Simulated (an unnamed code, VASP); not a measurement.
## One calculation of ScB, two programs

POSCAR

```
ScB
1.0
    0.0000000000      2.4328393772      2.4328393772
    2.4328393772      0.0000000000      2.4328393772
    2.4328393772      2.4328393772      0.0000000000
Sc B
1 1
Direct
    0.0000000000      0.0000000000      0.0000000000
    0.7500000000      0.7500000000      0.7500000000
```

Contents of INCAR.step1:

```
SYSTEM = ScB
ALGO     = Normal         ! electronic algorithm
EDIFF    = 1E-4           ! SCF threshold, eV
ENCUT    = 600            ! plane-wave cutoff, eV
GGA      = PE             ! functional
ISMEAR   = 0              ! smearing method
LASPH    = .True.         ! aspherical terms in the spheres
LCHARG   = .False.        ! write CHGCAR
LREAL    = .False.        ! projectors in reciprocal space
LWAVE    = .True.         ! write WAVECAR
NELM     = 80             ! most SCF steps
PREC     = Accurate       ! precision mode
SIGMA    = 0.1            ! smearing width, eV
```

Contents of INCAR.step2:

```
SYSTEM = ScB
ALGO     = Normal         ! electronic algorithm
EDIFF    = 1E-7           ! SCF threshold, eV
EDIFFG   = -0.04          ! ionic threshold
ENCUT    = 600            ! plane-wave cutoff, eV
IBRION   = 2              ! ionic algorithm
ISIF     = 3              ! what is computed and relaxed
ISMEAR   = 0              ! smearing method
ISTART   = 1            
LASPH    = .True.         ! aspherical terms in the spheres
LCHARG   = .False.        ! write CHGCAR
LMIXTAU  = .True.       
LREAL    = .False.        ! projectors in reciprocal space
LWAVE    = .False.        ! write WAVECAR
METAGGA  = R2SCAN         ! meta-GGA
NELM     = 80             ! most SCF steps
NSW      = 90             ! ionic steps
PREC     = Accurate       ! precision mode
SIGMA    = 0.1            ! smearing width, eV
```

KPOINTS

```
k-points
0
Gamma
  6 6 6
  0 0 0
```

Input for the unnamed code:

```yaml
crystal:
  lattice:
    - [0.0, 2.4328393772, 2.4328393772]
    - [2.4328393772, 0.0, 2.4328393772]
    - [2.4328393772, 2.4328393772, 0.0]
  atoms:
    - { symbol: Sc, position: [0.0, 0.0, 0.0] }
    - { symbol: B, position: [0.75, 0.75, 0.75] }
basis:
  ecutwfc: 500
kpoints:
  mp_grid: { grid: [6, 6, 6] }
hamiltonian:
  xc: r2scan
scf:
  occupations: { method: gaussian, width: 0.1 }
  lower_state_search: "off"
output:
  forces: true
  stress: true
  eigenvalues: true
relax:
  adjacent_minimum: "off"
  f_tol: 0.04
  max_steps: 70
  cell: { stress_tol: 0.4 }
```

Alike in both runs: task relaxation of cell and atoms; functional r2SCAN; k mesh 6 × 6 × 6; occupations gaussian, width 0.1 eV; no spin polarisation.

|  | VASP | unnamed code |
| --- | --- | --- |
| version | VASP 6.6.1 | unnamed code |
| potentials or method | VASP PAW PBE potentials, release 64 (Sc_sv, B), cutoff 600 eV | scalar-relativistic, plane waves, PAW |
| valence electrons in the cell | 14 | 14 |

|  | VASP | unnamed code | unnamed code less VASP |
| --- | --- | --- | --- |
| gap on the k mesh at the Fermi level, each at its own relaxed structure (eV) | none | none | - |
| relaxed volume (Å³/atom) | 19.48 | 19.48 | -0.002 |
| relaxed cell length with the largest relative difference (Å) | 3.805 | 3.805 | -0.0001 |

VASP's potentials were made for PBE, not for r2SCAN. A gap of «none» marks a metal or a gap that the smearing closes.

The k mesh is coarse, so the values compare programs but aren't converged. Noted on VASP's run: the volume moved by over 15 %.

How long it took:

- unnamed code: 16 s of wall time on 1 thread of an Arm Neoverse V1, started by `dft run input.yaml --threads 1 --pin off --max-ram 2560MiB --backend cpu --events-out ev --progress --plain --runs-dir out`.

Each run was timed once on a host shared with other jobs, which can slow it. The unnamed code's time covers its whole relaxation, of 6 steps. The unnamed code was a development build.
